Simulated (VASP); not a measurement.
# SnC3 (Pmm2) in VASP: single point with HSE06

Aim: the single point of SnC3 with HSE06.

Program: VASP 6.6.1. These are calculated values, not measurements. Logs are shortened: lines on timing, memory, paths and dates and some standing lists are left out, and cuts for length are marked.

### 1 The cell of the first run

The structure is orthorhombic, space group Pmm2 (No. 25). Conventional cell: a = 2.979 Å, b = 3.150 Å, c = 4.644 Å, α = 90.00°, β = 90.00°, γ = 90.00°. Within 2.3 Å of C (site symmetry mm2) lie 2 C at 1.71 Å and 2 Sn at 2.14 Å. Within 2.3 Å of C (site symmetry mm2) lie 4 C at 1.71 to 1.80 Å. C (site symmetry mm2) has 2 C at 1.80 Å and 2 Sn at 2.11 Å within 2.4 Å. Sn (site symmetry mm2) has 4 C at 2.11 to 2.14 Å within 2.8 Å.

### 2 Single point, HSE06 (uniaxial x strain +5.8%)

Input file POSCAR:

```
SnC3
1.0
    3.1504722059      0.0000000000      0.0000000000
    0.0000000000      2.9788882431      0.0000000000
    0.0000000000      0.0000000000      4.6435166754
C Sn
3 1
Direct
    0.5000000000      0.0000000000      0.8165042139
    0.5000000000      0.5000000000     -0.0030884663
    0.0000000000      0.5000000000      0.1823196202
    0.0000000000      0.0000000000      0.5042646321
```

Input file INCAR.step1:

```
PREC     = Accurate       # precision mode
ENCUT    = 520            # plane-wave cutoff, eV
EDIFF    = 1E-5           # SCF threshold, eV
ISMEAR   = -1             # smearing method
SIGMA    = 0.02           # smearing width, eV
LREAL    = F              # projectors in reciprocal space
LASPH    = T              # aspherical terms in the spheres
NELM     = 120            # most SCF steps
ALGO     = Normal         # electronic algorithm
ISIF     = 2              # what is computed and relaxed
LWAVE    = T              # write WAVECAR
LCHARG   = F              # write CHGCAR
GGA      = PE             # functional
NBANDS   = 21             # bands
GGA_COMPAT= F            
KPAR     = 4
```

Input file INCAR.step2:

```
PREC     = Accurate       # precision mode
ENCUT    = 520            # plane-wave cutoff, eV
EDIFF    = 1E-6           # SCF threshold, eV
ISMEAR   = -1             # smearing method
SIGMA    = 0.02           # smearing width, eV
LREAL    = F              # projectors in reciprocal space
LASPH    = T              # aspherical terms in the spheres
NELM     = 120            # most SCF steps
ALGO     = Normal         # electronic algorithm
ISIF     = 2              # what is computed and relaxed
LWAVE    = F              # write WAVECAR
LCHARG   = F              # write CHGCAR
GGA      = PE             # functional
LHFCALC  = T              # exact exchange
HFSCREEN = 0.2079         # screening, 1/A
PRECFOCK = Normal       
ISTART   = 1            
NBANDS   = 21             # bands
GGA_COMPAT= F            
KPAR     = 4
```

Input file KPOINTS:

```
regular mesh
0
Gamma
  6 6 4
```

Potentials or basis: VASP PAW PBE potentials, release 64 (C, Sn_d).

Command:

```console
cat potpaw_PBE.64/C/POTCAR potpaw_PBE.64/Sn_d/POTCAR > POTCAR
cp INCAR.step1 INCAR
mpirun -np 4 vasp_std > vasp.out
cp INCAR.step2 INCAR
mpirun -np 4 vasp_std > vasp.out
```

OUTCAR:

```text
PREC = Accurate
   ENCUT = 520
   EDIFF = 1E-6
   ISMEAR = -1
   LREAL = F
   LASPH = T
   NELM = 120
   ISIF = 2
   GGA = PE
   LHFCALC = T
   HFSCREEN = 0.2079
   PRECFOCK = Normal
   ISTART = 1

 ion  position               nearest neighbor table
   1  0.500  0.000  0.817-   2 1.71   2 1.71   4 2.14   4 2.14
   2  0.500  0.500  0.997-   1 1.71   1 1.71   3 1.80   3 1.80
   3  0.000  0.500  0.182-   2 1.80   2 1.80   4 2.11   4 2.11
   4  0.000  0.000  0.504-   3 2.11   3 2.11   1 2.14   1 2.14

  LATTYP: Found a simple orthorhombic cell.
 ALAT       =     2.9788882431
 B/A-ratio  =     1.0576000000
 C/A-ratio  =     1.5588086214

  Lattice vectors:

 A1 = (   0.0000000000,  -2.9788882431,   0.0000000000)
 A2 = (   3.1504722059,   0.0000000000,   0.0000000000)
 A3 = (   0.0000000000,   0.0000000000,   4.6435166754)

Analysis of symmetry for initial positions (statically):
=====================================================================
 Subroutine PRICEL returns:
 Original cell was already a primitive cell.

 Routine SETGRP: Setting up the symmetry group for a
 simple orthorhombic supercell.

 Subroutine GETGRP returns: Found  4 space group operations
 (whereof  4 operations were pure point group operations)
 out of a pool of  8 trial point group operations.

The static configuration has the point symmetry C_2v.

Analysis of symmetry for dynamics (positions and initial velocities):
=====================================================================
 Subroutine PRICEL returns:
 Original cell was already a primitive cell.

 Routine SETGRP: Setting up the symmetry group for a
 simple orthorhombic supercell.

 Subroutine GETGRP returns: Found  4 space group operations
 (whereof  4 operations were pure point group operations)
 out of a pool of  8 trial point group operations.

The dynamic configuration has the point symmetry C_2v.

 Subroutine INISYM returns: Found  4 space group operations
 (whereof  4 operations are pure point group operations),
 and found     1 'primitive' translations

----------------------------------------------------------------------------------------

[... 99 lines left out ...]
   NSW    =      0    number of steps for IOM
   IBRION =     -1    ionic relax: 0-MD 1-quasi-New 2-CG
   NFREE  =      0    steps in history (QN), initial steepest desc. (CG)
   ISIF   =      2    stress and relaxation
   ISYM   =      3    0-nonsym 1-usesym 2-fastsym
   POTIM  = 0.5000    time-step for ionic-motion
   TEBEG  =    0.0;   TEEND  =   0.0 temperature during run
   PSTRESS=    0.0 pullay stress
   NELECT =      26.0000    total number of electrons
   NUPDOWN=      -1.0000    fix difference up-down
   EMIN   =  10.00;   EMAX   =-10.00  energy-range for DOS
   EFERMI =   0.00;   METHOD = LEGACY
   ISMEAR =    -1;   SIGMA  =   0.02  broadening in eV -4-tet -1-fermi 0-gaus
   EFERMI_NEDOS =   21; number of points for ismear=-14 and -15
   IALGO  =     38    algorithm
   IMIX   =      1    mixing-type and parameters
     AMIX     =   0.40;   BMIX     =  1.00
     AMIX_MAG =   1.60;   BMIX_MAG =  1.00
  volume/ion in A,a.u.               =      10.89        73.52
  Fermi-wavevector in a.u.,A,eV,Ry     =   1.378183  2.604389 25.842760  1.899389
  Thomas-Fermi vector in A             =   2.503268
   LORBIT       =      0    0 simple, 1 ext, 2 COOP (PROOUT), +10 PAW based schemes
   GGA     = PE    functional components
   LHFCALC =     T    Hartree Fock is set to
   PRECFOCK=normal    Normal, Fast or Accurate (Low or Medium for compatibility)
   ENCUT4O =  -1.0   cutoff for four orbital integrals eV
   NKREDX  =     1    reduce k-point grid by
   NKREDY  =     1    reduce k-point grid by
   NKREDZ  =     1    reduce k-point grid by
   AEXX    =    0.2500 exact exchange contribution
   HFSCREEN=    0.2079 screening length (either q_TF or 0.3 A-1)
   HFSCREENC=   0.2079 screening length for correlation (either q_TF or 0.3 A-1)
   ENCUTFOCK=  -1.0 apply spherical cutoff to Coloumb kernel
   IVDW    =     0    specifies the selected vdW correction
   LEPSILON=     F    determine dielectric tensor
   LRPA    =     F    only Hartree local field effects (RPA)
 non-spin polarized calculation
  energy-cutoff  :      520.00
  volume of cell :       43.58
 maximum number of plane-waves:      1196
 NGX is ok and might be reduce to    24

 number of electron      25.9999999 magnetization

 Free energy of the ion-electron system (eV)
  ---------------------------------------------------
  ext. energy  EPLUGINS =         0.00000000
  ---------------------------------------------------
  free energy    TOTEN  =       -29.73334183 eV

  energy without entropy =      -29.73334168  energy(sigma->0) =      -29.73334175

 E-fermi :   9.4683     XC(G=0):  -9.5827

 val. band max:        9.2551556441   @ k =   0.0000   0.0000   0.0000
 cond. band min:       9.6814873915   @ k =   0.0000   0.5000   0.5000
 fundamental gap:      0.4263317475
 Fermi energy:         9.4683485767

 k-point     1 :       0.0000    0.0000    0.0000
  band No.  band energies     occupation
      1     -15.3909      2.00000
      2     -14.8363      2.00000
      3     -14.8070      2.00000
      4     -14.7988      2.00000
      5     -14.7821      2.00000
      6     -10.2603      2.00000
[... 565 lines left out ...]
     20      18.2306      0.00000
     21      20.8324      0.00000

 [... further k-points ...]

------------------------ aborting loop because EDIFF is reached ----------------------------------------

  FORCE on cell =-STRESS in cart. coord.  units (eV):
  Direction    XX          YY          ZZ          XY          YZ          ZX
  --------------------------------------------------------------------------------------
  -------------------------------------------------------------------------------------
  Total       -6.1991516     -1.4467758     -2.8249082      0.0000000      0.0000000      0.0000000
  in kB     -227.9113580    -53.1906070   -103.8575442      0.0000000      0.0000000      0.0000000
  external PRESSURE =    -128.3198364 kB  Pullay stress =       0.0000000 kB

 VOLUME and BASIS-vectors are now :
 -----------------------------------------------------------------------------
  energy-cutoff  :      520.00
  volume of cell :       43.58
      direct lattice vectors                 reciprocal lattice vectors
     3.150472206  0.000000000  0.000000000     0.317412735  0.000000000  0.000000000
     0.000000000  2.978888243  0.000000000     0.000000000  0.335695709  0.000000000
     0.000000000  0.000000000  4.643516675     0.000000000  0.000000000  0.215354024

 POSITION                                       TOTAL-FORCE (eV/Angst)
 -----------------------------------------------------------------------------------
      1.57524      0.00000      3.79145         0.000000      0.000000     -0.009024
      1.57524      1.48944      4.62918         0.000000      0.000000      0.017181
      0.00000      1.48944      0.84660         0.000000      0.000000      0.025639
      0.00000      0.00000      2.34156         0.000000      0.000000     -0.033795
 -----------------------------------------------------------------------------------
    total drift:                                0.000000      0.000000     -0.000041

  FREE ENERGIE OF THE ION-ELECTRON SYSTEM (eV)
  ---------------------------------------------------
  free  energy   TOTEN  =       -29.7333418288 eV

  energy  without entropy=      -29.7333416763  energy(sigma->0) =      -29.73334175
```

OUTCAR.step1:

```text
PREC = Accurate
   ENCUT = 520
   EDIFF = 1E-5
   ISMEAR = -1
   LREAL = F
   LASPH = T
[... 805 lines left out ...]
      1.57524      0.00000      3.79145         0.000000      0.000000      0.277695
      1.57524      1.48944      4.62918         0.000000      0.000000      0.034453
      0.00000      1.48944      0.84660         0.000000      0.000000     -0.387243
      0.00000      0.00000      2.34156         0.000000      0.000000      0.075094
 -----------------------------------------------------------------------------------
    total drift:                                0.000000      0.000000     -0.000106

  FREE ENERGIE OF THE ION-ELECTRON SYSTEM (eV)
  ---------------------------------------------------
  free  energy   TOTEN  =       -25.1895610052 eV

  energy  without entropy=      -25.1889368927  energy(sigma->0) =      -25.18924895
```

OSZICAR.step1:

```text
N       E                     dE             d eps       ncg     rms          rms(c)
DAV:   1     0.198931728439E+03    0.19893E+03   -0.13111E+04  2149   0.175E+03
DAV:   2    -0.449033604876E+01   -0.20342E+03   -0.19275E+03  2185   0.449E+02
DAV:   3    -0.263372348245E+02   -0.21847E+02   -0.21312E+02  2510   0.114E+02
DAV:   4    -0.270143957700E+02   -0.67716E+00   -0.67529E+00  2444   0.201E+01
DAV:   5    -0.270279639225E+02   -0.13568E-01   -0.13565E-01  2532   0.312E+00    0.838E+00
DAV:   6    -0.252834392319E+02    0.17445E+01   -0.47617E+00  3035   0.182E+01    0.391E+00
DAV:   7    -0.252052534808E+02    0.78186E-01   -0.50268E-01  2391   0.415E+00    0.205E+00
DAV:   8    -0.251889679121E+02    0.16286E-01   -0.62419E-02  2516   0.188E+00    0.704E-01
DAV:   9    -0.251893494849E+02   -0.38157E-03   -0.77949E-03  2507   0.571E-01    0.152E-01
DAV:  10    -0.251894732878E+02   -0.12380E-03   -0.11880E-03  2556   0.237E-01    0.601E-02
DAV:  11    -0.251895472900E+02   -0.74002E-04   -0.17119E-04  2827   0.119E-01    0.302E-02
DAV:  12    -0.251895583904E+02   -0.11100E-04   -0.24746E-05  2346   0.351E-02    0.866E-03
DAV:  13    -0.251895610052E+02   -0.26147E-05   -0.54722E-06  1298   0.185E-02
   1 F= -.25189561E+02 E0= -.25189249E+02  d E =-.624112E-03
```

Wall time 43 min (4 MPI ranks of Oxide Virtual Turin-like, shared host); peak memory 0.28 GiB.

What came out:

| Item | Value |
| --- | --- |
| Free energy | -29.7333 eV |
| Pressure | -12.8 GPa |
| Largest force | 0.034 eV/Å |
| Band gap on the k mesh | 0.43 eV (least direct gap 0.73 eV) |

Forces on the atoms (eV/Å):
```
C    0.000  0.000 -0.009
C    0.000  0.000  0.017
C    0.000  0.000  0.026
Sn   0.000  0.000 -0.034
```

Caveat: the cell differs from its parent crystal (uniaxial x strain +5.8%); the stress differs along the axes, from -23 to -5 GPa; the PAW data sets were made with another functional, which shifts forces and pressure a little; spin-orbit coupling is left out, which moves the levels of the heavy elements. A k mesh can miss the band edges.
